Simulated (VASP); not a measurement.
Wanted: the native input for a VASP 6.6.1 run.

- Task: single point
- Functional: PBEsol
- Dispersion: D3(BJ)
- Potentials or basis: VASP PAW PBE potentials, release 64 (Se, Ta_pv)
- Cutoff: 400 eV
- k mesh: 12 × 12 × 1
- Occupations: gaussian, width 0.04 eV
- Spin: no spin polarisation
- Dipole correction: yes
- Further INCAR settings: ALGO = Normal; EDIFF = 1e-06; NBANDS = 18; NELMDL = -8

The structure of TaSe2 lies in POSCAR:

```
TaSe2
1.0
    3.4211012561      0.0000000000      0.0000000000
   -1.7105506280      2.9627605967      0.0000000000
    0.0000000000      0.0000000000     25.1800000000
Se Ta
2 1
Direct
    0.3333333333      0.6666666667      0.5642710301
    0.3333333333      0.6666666667      0.6962163572
    0.6666666667      0.3333333333      0.6300442992
```

These files were run (other wordings do the same):

INCAR

```
SYSTEM = TaSe2
  PREC = Accurate
  ENCUT = 400
  EDIFF = 1E-6
  ISMEAR = 0
  SIGMA = 0.04
  LREAL = .False.
  LASPH = .True.
  NELM = 120
  ALGO = Normal
  ISIF = 2
  LWAVE = .False.
  LCHARG = .True.
  LDIPOL = .True.
  IDIPOL = 3
  DIPOL = 0.5 0.5 0.630
  GGA = PS
  IVDW = 12
  LELF = .True.
  LVHAR = .True.
  LVACPOTAV = .True.
  NBANDS = 18
  GGA_COMPAT = .False.
  NELMDL = -8
```

KPOINTS

```
Automatic mesh
0
Gamma
  12 12 1
  0 0 0
```

Potentials or basis: VASP PAW PBE potentials, release 64 (Se, Ta_pv).

Launch:

```sh
$ cat potpaw_PBE.64/Se/POTCAR potpaw_PBE.64/Ta_pv/POTCAR > POTCAR
$ mpirun -np 1 vasp_std > vasp.out
```

It gave:

The largest force is 0.140 eV/Å. The band gap on the k mesh is zero (an odd number of electrons rules out a gap without spin polarisation). The dispersion energy per atom is -0.272 eV.

Caveat: the PAW data sets were made with another functional, which shifts forces and pressure a little; spin-orbit coupling is left out, which moves the levels of the heavy elements.

Wall time 95 s on 1 thread of Intel(R) Xeon(R) Platinum 8375C CPU @ 2.90GHz (Ice Lake) (shared host), peak memory 0.31 GiB.
